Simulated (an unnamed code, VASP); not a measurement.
## GaPH2: VASP beside the unnamed code

```xyz
4
Lattice="3.6450 0.0000 0.0000 -1.8225 3.1567 0.0000 0.0000 0.0000 32.0000" Properties=species:S:1:pos:R:3 pbc="T T T"
Ga    0.0000    2.1044   16.4035
P     1.8225    1.0522   15.6005
H     0.0000    2.1044   18.0007
H     1.8225    1.0522   14.1417
```

Alike in both runs: task single point; functional PBE; dispersion D3(BJ); k mesh 9 × 9 × 1; occupations gaussian, width 0.02 eV; no spin polarisation.

|  | VASP | unnamed code |
| --- | --- | --- |
| version | VASP 6.6.1 | unnamed code |
| potentials or method | VASP PAW PBE potentials, release 64 (Ga_d, P, H), cutoff 400 eV | scalar-relativistic, plane waves, PAW |
| valence electrons in the cell | 20 | 20 |

|  | VASP | unnamed code | unnamed code less VASP |
| --- | --- | --- | --- |
| gap on the k mesh at the Fermi level (eV) | 3.01 | 3.00 | -0.011 |
| least direct gap on the mesh (eV) | 3.01 | 3.00 | -0.011 |
| rms of the force components (eV/Å) | 0.602 | 0.594 | -0.0078 |

Atom by atom the forces differ by 0.009 eV/Å (rms over components).

Run times:

|  | VASP | unnamed code |
| --- | --- | --- |
| wall time | not given | 6 s |
| run on | 1 core | 1 thread |
| processor | Intel Xeon 6975P-C (Granite Rapids) | Arm Neoverse V2 |
| launch command | `mpirun -np 1 vasp_std > vasp.out` | `dft run input.yaml --threads 1 --pin off --max-ram 3072MiB --backend cpu --events-out ev --progress --plain --runs-dir out` |

Each time is that of a single run on a host shared with other jobs, which can slow it. A time includes anything else that the run computed. The unnamed code was a development build. These times show the scale of the cost.
